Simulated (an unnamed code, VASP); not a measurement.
**One calculation of Al3Cu, two programs**

```
CELL_PARAMETERS angstrom
4.16757 0.00000 0.00000
0.00000 4.16757 0.00000
0.00000 0.00000 3.47408
ATOMIC_POSITIONS crystal
Al 0.00000 0.50000 0.50000
Al 0.50000 0.00000 0.50000
Al 0.50000 0.50000 0.00000
Cu 0.00000 0.00000 0.00000
```

Alike in both runs: task single point; functional LDA; k mesh 12 × 12 × 12; occupations gaussian, width 0.15 eV; no spin polarisation.

|  | VASP | unnamed code |
| --- | --- | --- |
| version | VASP 6.6.1 | unnamed code |
| potentials or method | VASP PAW LDA potentials, release 64 (Al, Cu), cutoff 520 eV | scalar-relativistic, plane waves, PAW |
| valence electrons in the cell | 20 | 28 |

VASP gave:

| Item | Value |
| --- | --- |
| gap on the k mesh at the Fermi level (eV) | none |
| pressure (GPa) | -3.8 |
| traceless stress, the component that is largest in VASP (GPa) | 4.41 |

Task: What did the unnamed code give for the same quantities?

Result: gap on the k mesh at the Fermi level (eV): none; pressure (GPa): -4.0; traceless stress, the component that is largest in VASP (GPa): 4.43.

LDA's correlation is that of Perdew and Zunger in VASP and of Perdew and Wang (1992) in the unnamed code. A gap of «none» marks a metal or a gap that the smearing closes. VASP's potentials hold 20 valence electrons a cell and the unnamed code's 28, so a difference there can come from the potentials and not from the codes.

How long it took:

|  | VASP | unnamed code |
| --- | --- | --- |
| wall time | not given | 18 s |
| run on | 1 core | 2 threads |
| processor | Intel Xeon Platinum 8259CL (Skylake/Cascade Lake) | Arm Neoverse N1 |
| launch command | `mpirun -np 1 vasp_std > vasp.out` | `dft run input.yaml --threads 2 --pin off --max-ram 4096MiB --backend cpu --events-out ev --progress --plain --runs-dir out` |

Each time is that of a single run on a shared host, so it is rough. A time includes anything else that the run computed. The unnamed code was a development build. These times show the scale of the cost.
